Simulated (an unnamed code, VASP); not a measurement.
**SiGe2N2 in VASP and in the unnamed code**

File INCAR:

```
SYSTEM = SiGe2N2
PREC = Accurate ; ENCUT = 600
EDIFF = 1E-6 ; ISMEAR = 0
SIGMA = 0.1 ; LREAL = .FALSE.
LASPH = .TRUE. ; NELM = 60
ALGO = Normal ; ISIF = 3
LWAVE = .FALSE. ; LCHARG = .FALSE.
GGA = PE ; IBRION = 2
NSW = 90 ; EDIFFG = -0.04
```

The input KPOINTS:

```
regular mesh
0
G
  6 6 6
  0 0 0
```

The input POSCAR:

```
SiGe2N2
1.0
   -1.8190842810      1.8190842810      4.7728448956
    1.8190842810     -1.8190842810      4.7728448956
    1.8190842810      1.8190842810     -4.7728448956
Si Ge N
1 2 2
Direct
    0.0000000000      0.0000000000      0.0000000000
    0.2500000000      0.7500000000      0.5000000000
    0.7500000000      0.2500000000      0.5000000000
    0.6260000000      0.6260000000      0.0000000000
    0.3740000000      0.3740000000      0.0000000000
```

Input for the unnamed code:

```yaml
crystal:
  lattice:
    - [-1.819084281, 1.819084281, 4.7728448956]
    - [1.819084281, -1.819084281, 4.7728448956]
    - [1.819084281, 1.819084281, -4.7728448956]
  atoms:
    - { symbol: Si, position: [0.0, 0.0, 0.0] }
    - { symbol: Ge, position: [0.25, 0.75, 0.5] }
    - { symbol: Ge, position: [0.75, 0.25, 0.5] }
    - { symbol: "N", position: [0.626, 0.626, 0.0] }
    - { symbol: "N", position: [0.374, 0.374, 0.0] }
basis:
  ecutwfc: 420
kpoints:
  mp_grid: { grid: [6, 6, 6] }
hamiltonian:
  xc: pbe
scf:
  occupations: { method: gaussian, width: 0.1 }
  lower_state_search: "off"
output:
  forces: true
  stress: true
  eigenvalues: true
relax:
  adjacent_minimum: "off"
  f_tol: 0.04
  max_steps: 70
  cell: { stress_tol: 0.4 }
```

Alike in both runs: task relaxation of cell and atoms; functional PBE; k mesh 6 × 6 × 6; occupations gaussian, width 0.1 eV; no spin polarisation.

```csv
,VASP,unnamed code
version,VASP 6.6.1,unnamed code
potentials or method,"VASP PAW PBE potentials, release 64 (Si, Ge_d, N), cutoff 600 eV","scalar-relativistic, plane waves, PAW"
valence electrons in the cell,42,42
```

```tsv
	VASP	unnamed code	unnamed code less VASP
gap on the k mesh at the Fermi level, each at its own relaxed structure (eV)	none	none	-
relaxed volume (Å³/atom)	15.05	15.15	+0.101
relaxed cell length with the largest relative difference (Å)	5.250	5.270	+0.0204
```

A gap of «none» marks a metal or a gap that the smearing closes.

The k mesh is coarse, so the values compare programs but aren't converged. Noted on VASP's run: the volume moved by over 15 %.

Cost of the runs:

- unnamed code: 45 s of wall time on 1 thread of an Arm Neoverse V2, started by `dft run input.yaml --threads 1 --pin off --max-ram 2560MiB --backend cpu --events-out ev --progress --plain --runs-dir out`.

Each time is that of a single run on a shared host, so it is rough. The unnamed code's time covers its whole relaxation, of 13 steps. The unnamed code was a development build.
